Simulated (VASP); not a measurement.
A run of VASP 6.6.1 is set up as follows.

INCAR

```
  PREC = Accurate
  ENCUT = 520
  EDIFF = 1E-7
  ISMEAR = 0
  SIGMA = 0.1
  LREAL = F
  LASPH = T
  NELM = 80
  ALGO = Normal
  ISIF = 2
  LWAVE = F
  LCHARG = F
  GGA = PE
  NBANDS = 12
```

The input KPOINTS:

```
Automatic mesh
0
Gamma
  20 20 20
```

POSCAR

```
SiO
1.0
    0.0000000000      2.4336414478      2.4336414478
    2.4336414478      0.0000000000      2.4336414478
    2.4336414478      2.4336414478      0.0000000000
Si O
1 1
Direct
    0.2500000000      0.2500000000      0.2500000000
    0.0000000000      0.0000000000      0.0000000000
```

Potentials or basis: VASP PAW PBE potentials, release 64 (Si, O).

The run is started by

```console
$ cat potpaw_PBE.64/Si/POTCAR potpaw_PBE.64/O/POTCAR > POTCAR
$ mpirun -np 1 vasp_std > vasp.out
```

Task: What does it give for the pressure?

Result: 0.1 GPa.

Task: What does it give for the band gap on the k mesh?

Result: Zero (bands 5 and 6 overlap by 0.53 eV).

Time and hardware: the PBE single point behind this (2 atoms in its input) took 53 s of wall time on one MPI rank of AMD EPYC 9R45 (Zen 5). The host was shared with other jobs.
